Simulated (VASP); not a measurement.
# SiO2 (P4_12_12) in VASP: settings compared

Aim: see how the results for SiO2 move with the level of theory and the settings. Levels: PBE+D4, LDA, PBE. Tasks: relaxation of cell and atoms, single point.

Program: VASP 6.6.1. These are calculated values, not measurements. Logs are shortened: lines on timing, memory, paths and dates and some standing lists are left out, and cuts for length are marked.

### Step 1. The cell of the first run

The structure is tetragonal, space group P4_12_12 (No. 92). Conventional cell: a = 4.982 Å, b = 4.982 Å, c = 6.963 Å, α = 90.00°, β = 90.00°, γ = 90.00°. Si (site symmetry 2) has 4 O at 1.60 to 1.61 Å within 2.1 Å. O (site symmetry 1) has 2 Si at 1.60 to 1.61 Å within 2.1 Å.

### Step 2. Relaxation of cell and atoms, PBE+D4

INCAR

```
SYSTEM = SiO2
PREC = Accurate
ENCUT = 600
EDIFF = 1E-7
ISMEAR = -1
SIGMA = 0.05
LREAL = .FALSE.
LASPH = .TRUE.
NELM = 120
ALGO = Normal
ISIF = 3
LWAVE = .FALSE.
LCHARG = .FALSE.
GGA = PE
IVDW = 13
IBRION = 2
NSW = 60
EDIFFG = -0.01
GGA_COMPAT = .FALSE.
NELMIN = 4
```

KPOINTS

```
regular mesh
0
G
  6 6 4
  0 0 0
```

POSCAR

```
SiO2
1.0
    4.9820000000      0.0000000000      0.0000000000
    0.0000000000      4.9820000000      0.0000000000
    0.0000000000      0.0000000000      6.9630000000
Si O
4 8
Direct
    0.7989700000      0.2010300000      0.7500000000
    0.7010300000      0.7010300000      0.5000000000
    0.2010300000      0.7989700000      0.2500000000
    0.2989700000      0.2989700000      0.0000000000
    0.1034700000      0.2398900000      0.8218700000
    0.2601100000      0.6034700000      0.0718700000
    0.8965300000      0.7601100000      0.3218700000
    0.7398900000      0.3965300000      0.5718700000
    0.6034700000      0.2601100000      0.9281300000
    0.7601100000      0.8965300000      0.6781300000
    0.3965300000      0.7398900000      0.4281300000
    0.2398900000      0.1034700000      0.1781300000
```

Potentials or basis: VASP PAW PBE potentials, release 64 (Si, O).

The run is started by

```console
$ cat potpaw_PBE.64/Si/POTCAR potpaw_PBE.64/O/POTCAR > POTCAR
$ mpirun -np 1 vasp_std > vasp.out
```

OUTCAR:

```text
SYSTEM = SiO2
   PREC = Accurate
   ENCUT = 600
   EDIFF = 1E-7
   ISMEAR = -1
   LREAL = .FALSE.
   LASPH = .TRUE.
   NELM = 120
   ISIF = 3
   GGA = PE
   IVDW = 13
   IBRION = 2
   NSW = 60
   EDIFFG = -0.01
   NELMIN = 4

 ion  position               nearest neighbor table
   1  0.799  0.201  0.750-   8 1.60   9 1.60   5 1.61  10 1.61   2 3.08   4 3.08   2 3.08   4 3.08

   2  0.701  0.701  0.500-   7 1.60  10 1.60   8 1.61  11 1.61   1 3.08   3 3.08   1 3.08   3 3.08

   3  0.201  0.799  0.250-   6 1.60  11 1.60   7 1.61  12 1.61   2 3.08   4 3.08   4 3.08   2 3.08

   4  0.299  0.299  0.000-   5 1.60  12 1.60   9 1.61   6 1.61   1 3.08   3 3.08   3 3.08   1 3.08

   5  0.103  0.240  0.822-   4 1.60   1 1.61
   6  0.260  0.603  0.072-   3 1.60   4 1.61
   7  0.897  0.760  0.322-   2 1.60   3 1.61
   8  0.740  0.397  0.572-   1 1.60   2 1.61
   9  0.603  0.260  0.928-   1 1.60   4 1.61
  10  0.760  0.897  0.678-   2 1.60   1 1.61
  11  0.397  0.740  0.428-   3 1.60   2 1.61
  12  0.240  0.103  0.178-   4 1.60   3 1.61

  LATTYP: Found a simple tetragonal cell.
 ALAT       =     4.9820000000
 C/A-ratio  =     1.3976314733

  Lattice vectors:

 A1 = (   4.9820000000,   0.0000000000,   0.0000000000)
 A2 = (   0.0000000000,   4.9820000000,   0.0000000000)
 A3 = (   0.0000000000,   0.0000000000,   6.9630000000)

Analysis of symmetry for initial positions (statically):
=====================================================================
 Subroutine PRICEL returns:
 Original cell was already a primitive cell.

 Routine SETGRP: Setting up the symmetry group for a
 simple tetragonal supercell.

 Subroutine GETGRP returns: Found  8 space group operations
 (whereof  2 operations were pure point group operations)
 out of a pool of 16 trial point group operations.

The static configuration has the point symmetry C_2 .
 The point group associated with its full space group is D_4 .

Analysis of symmetry for dynamics (positions and initial velocities):
=====================================================================
 Subroutine PRICEL returns:
 Original cell was already a primitive cell.

 Routine SETGRP: Setting up the symmetry group for a
 simple tetragonal supercell.

 Subroutine GETGRP returns: Found  8 space group operations
 (whereof  2 operations were pure point group operations)
 out of a pool of 16 trial point group operations.

The dynamic configuration has the point symmetry C_2 .
 The point group associated with its full space group is D_4 .

 Subroutine INISYM returns: Found  8 space group operations
 (whereof  2 operations are pure point group operations),
 and found     1 'primitive' translations

----------------------------------------------------------------------------------------

                                     Primitive cell

  volume of cell :     172.8239

  direct lattice vectors                    reciprocal lattice vectors
     4.982000000  0.000000000  0.000000000     0.200722601  0.000000000  0.000000000
     0.000000000  4.982000000  0.000000000     0.000000000  0.200722601  0.000000000
     0.000000000  0.000000000  6.963000000     0.000000000  0.000000000  0.143616257

  length of vectors
     4.982000000  4.982000000  6.963000000     0.200722601  0.200722601  0.143616257

  position of ions in fractional coordinates (direct lattice)
     0.798970000  0.201030000  0.750000000
     0.701030000  0.701030000  0.500000000
     0.201030000  0.798970000  0.250000000
     0.298970000  0.298970000  0.000000000
     0.103470000  0.239890000  0.821870000
     0.260110000  0.603470000  0.071870000
     0.896530000  0.760110000  0.321870000
     0.739890000  0.396530000  0.571870000
     0.603470000  0.260110000  0.928130000
     0.760110000  0.896530000  0.678130000
     0.396530000  0.739890000  0.428130000
     0.239890000  0.103470000  0.178130000

  ion indices of the primitive-cell ions
   primitive index   ion index
                 1           1
                 2           2
                 3           3
                 4           4
[... 49 lines left out ...]
   NELM   =    120;   NELMIN=  4; NELMDL= -5     # of ELM steps
   EDIFF  = 0.1E-06   stopping-criterion for ELM
   LREAL  =      F    real-space projection
   EDIFFG = -.1E-01   stopping-criterion for IOM
   NSW    =     60    number of steps for IOM
   IBRION =      2    ionic relax: 0-MD 1-quasi-New 2-CG
   NFREE  =      1    steps in history (QN), initial steepest desc. (CG)
   ISIF   =      3    stress and relaxation
   ISYM   =      2    0-nonsym 1-usesym 2-fastsym
   POTIM  = 0.5000    time-step for ionic-motion
   TEBEG  =    0.0;   TEEND  =   0.0 temperature during run
   PSTRESS=    0.0 pullay stress
   NELECT =      64.0000    total number of electrons
   NUPDOWN=      -1.0000    fix difference up-down
   EMIN   =  10.00;   EMAX   =-10.00  energy-range for DOS
   EFERMI =   0.00;   METHOD = LEGACY
   ISMEAR =    -1;   SIGMA  =   0.05  broadening in eV -4-tet -1-fermi 0-gaus
   EFERMI_NEDOS =   21; number of points for ismear=-14 and -15
   IALGO  =     38    algorithm
   IMIX   =      4    mixing-type and parameters
     AMIX     =   0.40;   BMIX     =  1.00
     AMIX_MAG =   1.60;   BMIX_MAG =  1.00
  volume/ion in A,a.u.               =      14.40        97.19
  Fermi-wavevector in a.u.,A,eV,Ry     =   1.175620  2.221599 18.804365  1.382082
  Thomas-Fermi vector in A             =   2.311997
   LORBIT       =      0    0 simple, 1 ext, 2 COOP (PROOUT), +10 PAW based schemes
   GGA     = PE    functional components
   LHFCALC =     F    Hartree Fock is set to
   AEXX    =    0.0000 exact exchange contribution
   IVDW    =    13    specifies the selected vdW correction
   LEPSILON=     F    determine dielectric tensor
   LRPA    =     F    only Hartree local field effects (RPA)
 conjugate gradient relaxation of ions
 non-spin polarized calculation
  energy-cutoff  :      600.00
  volume of cell :      172.82
 maximum number of plane-waves:      5796
 NGX is ok and might be reduce to    40

--------------------------------------- Ionic step        1  -------------------------------------------

 number of electron      63.9999987 magnetization

 Free energy of the ion-electron system (eV)
  ---------------------------------------------------
  ext. energy  EPLUGINS =         0.00000000
  ---------------------------------------------------
  free energy    TOTEN  =       -94.83500874 eV

  energy without entropy =      -94.83500874  energy(sigma->0) =      -94.83500874

------------------------ aborting loop because EDIFF is reached ----------------------------------------

  DFT-D4 for vdW energy calculation

  Edisp (eV):   -1.75318
[... 135 lines left out ...]
  FREE ENERGIE OF THE ION-ELECTRON SYSTEM (eV)
  ---------------------------------------------------
  free  energy   TOTEN  =       -96.6657129532 eV

  energy  without entropy=      -96.6657129532  energy(sigma->0) =      -96.66571295

[... ionic steps 4 to 52 ...]

--------------------------------------- Ionic step       53  -------------------------------------------

 number of electron      64.0000016 magnetization

------------------------ aborting loop because EDIFF is reached ----------------------------------------
[... 95 lines left out ...]
--------------------------------------- Ionic step       55  -------------------------------------------

 number of electron      64.0000016 magnetization

 Free energy of the ion-electron system (eV)
  ---------------------------------------------------
  ext. energy  EPLUGINS =         0.00000000
  ---------------------------------------------------
  free energy    TOTEN  =       -94.82812965 eV

  energy without entropy =      -94.82812965  energy(sigma->0) =      -94.82812965

 E-fermi :   1.6376     XC(G=0):  -8.8254

 val. band max:        0.5762574011   @ k =   0.0000   0.0000   0.0000
 cond. band min:       6.2635154410   @ k =   0.0000   0.0000   0.0000
 fundamental gap:      5.6872580399
 Fermi energy:         1.6375792095

 k-point     1 :       0.0000    0.0000    0.0000
  band No.  band energies     occupation
      1     -18.8285      2.00000
      2     -17.9043      2.00000
      3     -17.9043      2.00000
      4     -16.7716      2.00000
      5     -16.6956      2.00000
      6     -16.6956      2.00000
[... 997 lines left out ...]
     38      10.2105      0.00000
     39      10.6374      0.00000

 [... further k-points ...]

------------------------ aborting loop because EDIFF is reached ----------------------------------------

  DFT-D4 for vdW energy calculation

  Edisp (eV):   -1.89025
[... 35 lines left out ...]
  FREE ENERGIE OF THE ION-ELECTRON SYSTEM (eV)
  ---------------------------------------------------
  free  energy   TOTEN  =       -96.7183778936 eV

  energy  without entropy=      -96.7183778936  energy(sigma->0) =      -96.71837789

 reached required accuracy - stopping structural energy minimisation
```

It took 57 min on 1 thread of Intel Xeon 6975P-C (Granite Rapids), shared host; peak memory 0.4 GiB.

Results:

* Free energy: -96.7184 eV
* Relaxed volume: 13.48 Å³/atom
* Relaxed cell: a = 4.899 Å, b = 4.899 Å, c = 6.737 Å, α = 90.00°, β = 90.00°, γ = 90.00°
* Space group after relaxing (to 0.1 Å): P4_12_12 (No. 92)
* Energy gained by relaxing: 10.8 meV/atom
* Ionic steps: 55
* Pressure after relaxing: 0.1 GPa
* Largest force after relaxing: 0.007 eV/Å
* Band gap on the k mesh: 5.69 eV
* Dispersion energy per atom: -0.158 eV

Forces in eV/Å, atoms in the order of the input:
```
Si  -0.003  0.003  0.000
Si   0.003  0.003  0.000
Si   0.003 -0.003  0.000
Si  -0.003 -0.003  0.000
O   -0.004  0.004  0.005
O   -0.004 -0.004  0.005
O    0.004 -0.004  0.005
O    0.004  0.004  0.005
O   -0.004 -0.004 -0.005
O   -0.004  0.004 -0.005
O    0.004  0.004 -0.005
O    0.004 -0.004 -0.005
```

Stress tensor (GPa, compression positive):
```
 0.10  0.00  0.00
 0.00  0.10  0.00
 0.00  0.00 -0.03
```

Step by step:
```tsv
step	energy change (eV)	largest force (eV/Å)	pressure (GPa)	volume (Å³)
1	0.0000	0.4070	4.73	172.82
3	-0.0775	0.1670	0.08	177.24
5	-0.0687	0.4226	-0.60	177.84
7	-0.0811	0.0468	-0.14	177.27
9	-0.0876	0.0448	-0.57	176.36
11	-0.0908	0.0687	-0.10	175.33
13	-0.0920	0.1138	0.43	174.21
15	-0.0952	0.1063	0.54	173.37
17	-0.1022	0.2301	1.05	169.64
19	-0.1080	0.1770	0.77	168.78
21	-0.1106	0.2554	-0.59	164.92
23	-0.1146	0.1174	0.02	166.54
25	-0.1172	0.0877	-0.16	166.09
27	-0.1172	0.2816	-0.99	164.07
29	-0.1204	0.1740	-0.55	164.90
31	-0.1252	0.0789	-0.43	163.45
33	-0.1263	0.0611	-0.35	162.40
35	-0.1275	0.0479	0.05	161.79
37	-0.1279	0.0416	0.15	161.62
39	-0.1285	0.0943	0.37	161.11
41	-0.1291	0.0441	0.26	161.29
43	-0.1295	0.0584	-0.04	161.30
45	-0.1298	0.0120	0.05	161.32
47	-0.1299	0.0150	-0.02	161.41
49	-0.1300	0.0247	-0.09	161.57
51	-0.1300	0.0178	-0.04	161.59
53	-0.1301	0.0131	0.04	161.63
55	-0.1302	0.0072	0.05	161.71
```

Final structure:
```
Si O
1.0
     4.89933    0.00000    0.00000
     0.00000    4.89933    0.00000
     0.00000    0.00000    6.73709
Si O
4 8
Cartesian
  3.9916 0.9078 5.0528
  3.3574 3.3574 3.3685
  0.9078 3.9916 1.6843
  1.5419 1.5419 0.0000
  0.6551 1.1406 5.4324
  1.3090 3.1047 0.3796
  4.2442 3.7587 2.0639
  3.5903 1.7946 3.7482
  3.1047 1.3090 6.3575
  3.7587 4.2442 4.6732
  1.7946 3.5903 2.9889
  1.1406 0.6551 1.3046
```

[end of part 1 of 2]
